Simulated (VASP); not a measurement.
Write the native input for VASP 6.6.1 that does the following.

| Item | Value |
| --- | --- |
| Task | single point |
| Functional | PBEsol |
| Dispersion | D4 |
| Potentials or basis | VASP PAW PBE potentials, release 64 (S, Pt) |
| Cutoff | 400 eV |
| k mesh | 12 × 12 × 1 |
| Occupations | gaussian, width 0.03 eV |
| Spin | no spin polarisation |
| Dipole correction | yes |
| Further INCAR settings | ALGO = Normal; EDIFF = 1e-06; NBANDS = 18; NELMDL = -8 |

The structure of PtS2 lies in POSCAR:

```
PtS2
1.0
    3.5173297317      0.0000000000      0.0000000000
   -1.7586648658      3.0460969011      0.0000000000
    0.0000000000      0.0000000000     28.7200000024
S Pt
2 1
Direct
    0.3333333333      0.6666666667      0.2438920290
    0.6666666667      0.3333333333      0.3292277481
    0.0000000000      0.0000000000      0.2865598886
```

These files were run (other wordings do the same):

INCAR

```
PREC = Accurate ; ENCUT = 400
EDIFF = 1E-6 ; ISMEAR = 0
SIGMA = 0.03 ; LREAL = F
LASPH = T ; NELM = 120
ALGO = Normal ; ISIF = 2
LWAVE = F ; LCHARG = F
LDIPOL = T ; IDIPOL = 3
DIPOL = 0.5 0.5 0.287 ; GGA = PS
IVDW = 13 ; NBANDS = 18
GGA_COMPAT = F ; NELMDL = -8
```

KPOINTS

```
Automatic mesh
0
Gamma
  12 12 1
```

Potentials or basis: VASP PAW PBE potentials, release 64 (S, Pt).

Command:

```sh
$ cat potpaw_PBE.64/S/POTCAR potpaw_PBE.64/Pt/POTCAR > POTCAR
$ mpirun -np 1 vasp_std > vasp.out
```

Results of the run:

```json
{
 "Largest force": "0.025 eV/Å",
 "Band gap on the k mesh": "1.82 eV (least direct gap 1.98 eV)",
 "Dispersion energy per atom": "-0.151 eV"
}
```

Caveat: the PAW data sets were made with another functional, which shifts forces and pressure a little; spin-orbit coupling is left out, which moves the levels of the heavy elements.

Run time: 2.8 min on 1 thread of Intel Xeon 8481C, with other jobs on the host, peak memory 0.34 GiB.
